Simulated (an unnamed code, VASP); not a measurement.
FeCo3 in VASP and in the unnamed code

```
Fe Co
1.0
     2.49300    0.00000    0.00000
    -1.24650    2.15901    0.00000
     0.00000    0.00000    8.23619
Fe Co
1 3
Direct
  0.33333 0.66667 0.00000
  0.33333 0.66667 0.50000
  0.66667 0.33333 0.25549
  0.66667 0.33333 0.74451
```

Alike in both runs: functional PBE; k mesh 12 × 12 × 2; occupations gaussian, width 0.1 eV; collinear spin.

The unnamed code relaxed the structure, and its values are those at the end. VASP's run is a single point on that final structure, the one shown.

```csv
,VASP,unnamed code
version,VASP 6.6.1,unnamed code
potentials or method,"VASP PAW PBE potentials, release 64 (Fe_sv, Co_sv)","scalar-relativistic, plane waves, PAW"
plane-wave cutoff (eV),690,420
valence electrons in the cell,67,67
```

```tsv
	VASP	unnamed code	unnamed code less VASP
gap on the k mesh at the Fermi level (eV)	none	none	-
pressure (GPa)	-1.2	0.1	+1.36
net moment per atom (μB)	1.81	1.81	0.000
size of the moment on the site where the two differ most (μB)	2.33	2.38	+0.047
```

Site moments also hang on the region over which each program counts them. A gap of «none» marks a metal or a gap that the smearing closes. With one functional, cell and mesh, what is left measures potentials, basis and numerics.

The k mesh is coarse, so the values compare programs but aren't converged.

Run times:

|  | VASP | unnamed code |
| --- | --- | --- |
| wall time | not given | 50 s |
| run on | 1 core | 4 threads |
| processor | Intel Xeon Platinum 8259CL (Skylake/Cascade Lake) | Intel Xeon at 2.7 GHz |
| launch command | `mpirun -np 1 vasp_std > vasp.out` | `dft run input.yaml --threads 4 --pin off --max-ram 8192MiB --backend cpu --events-out ev --progress --plain --runs-dir out` |

Each time is that of a single run on a shared host, so it is rough. The unnamed code's time covers its whole relaxation, of 5 steps. The unnamed code was a development build.
